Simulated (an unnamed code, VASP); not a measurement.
## One calculation of Cu2O, two programs

File INCAR:

```
SYSTEM = Cu2O
PREC     = Accurate       ! precision mode
ENCUT    = 600            ! plane-wave cutoff, eV
EDIFF    = 1E-6           ! SCF threshold, eV
ISMEAR   = 0              ! smearing method
SIGMA    = 0.05           ! smearing width, eV
LREAL    = .FALSE.        ! projectors in reciprocal space
LASPH    = .TRUE.         ! aspherical terms in the spheres
NELM     = 120            ! most SCF steps
ALGO     = Normal         ! electronic algorithm
ISIF     = 2              ! what is computed and relaxed
LWAVE    = .FALSE.        ! write WAVECAR
LCHARG   = .FALSE.        ! write CHGCAR
GGA      = PS             ! functional
NBANDS   = 37             ! bands
GGA_COMPAT= .FALSE.
```

Contents of KPOINTS:

```
regular mesh
0
G
  8 8 8
  0 0 0
```

The input POSCAR:

```
Cu2O
1.0
    4.0534586891      0.0000000000      0.0000000000
    0.0000000000      4.0534586891      0.0000000000
    0.0000000000      0.0000000000      4.2223528011
Cu O
4 2
Direct
    0.2500000000      0.2500000000      0.2500000000
    0.2500000000      0.7500000000      0.7500000000
    0.7500000000      0.7500000000      0.2500000000
    0.7500000000      0.2500000000      0.7500000000
    0.0000000000      0.0000000000      0.0000000000
    0.5000000000      0.5000000000      0.5000000000
```

Input for the unnamed code:

```yaml
crystal:
  lattice:
    - [4.0534586891, 0.0, 0.0]
    - [0.0, 4.0534586891, 0.0]
    - [0.0, 0.0, 4.2223528011]
  atoms:
    - { symbol: Cu, position: [0.25, 0.25, 0.25] }
    - { symbol: Cu, position: [0.25, 0.75, 0.75] }
    - { symbol: Cu, position: [0.75, 0.75, 0.25] }
    - { symbol: Cu, position: [0.75, 0.25, 0.75] }
    - { symbol: O, position: [0.0, 0.0, 0.0] }
    - { symbol: O, position: [0.5, 0.5, 0.5] }
basis:
  ecutwfc: 420
kpoints:
  mp_grid: { grid: [8, 8, 8] }
hamiltonian:
  xc: pbesol
scf:
  occupations: { method: gaussian, width: 0.05 }
output:
  forces: true
  stress: true
  eigenvalues: true
```

Change from the starting cell: strain -0.040 along x and y, +0.000 along z, atoms carried along.

Alike in both runs: task single point; functional PBEsol; k mesh 8 × 8 × 8; occupations gaussian, width 0.05 eV; no spin polarisation.

|  | VASP | unnamed code |
| --- | --- | --- |
| version | VASP 6.6.1 | unnamed code |
| potentials or method | VASP PAW PBE potentials, release 64 (Cu, O), cutoff 600 eV | scalar-relativistic, plane waves, PAW |
| valence electrons in the cell | 56 | 88 |

```csv
,VASP,unnamed code,unnamed code less VASP
gap on the k mesh at the Fermi level (eV),0.56,0.53,-0.039
least direct gap on the mesh (eV),0.56,0.53,-0.039
pressure (GPa),13.9,12.9,-1.07
"traceless stress, the component that is largest in VASP (GPa)",-0.09,-0.15,-0.066
```

VASP's potentials were made for PBE, not for PBEsol. With one functional, cell and mesh, what is left measures potentials, basis and numerics. VASP's potentials hold 56 valence electrons a cell and the unnamed code's 88, so a difference there can come from the potentials and not from the codes.

How long it took:

- unnamed code: 8.9 s of wall time on 2 threads of an Arm Neoverse V1, started by `dft run input.yaml --threads 2 --pin off --max-ram 5120MiB --backend cpu --events-out ev --progress --plain --runs-dir out`.

Each time is that of a single run on a shared host, so it is rough. A time includes anything else that the run computed. The unnamed code was a development build. These times show the scale of the cost.
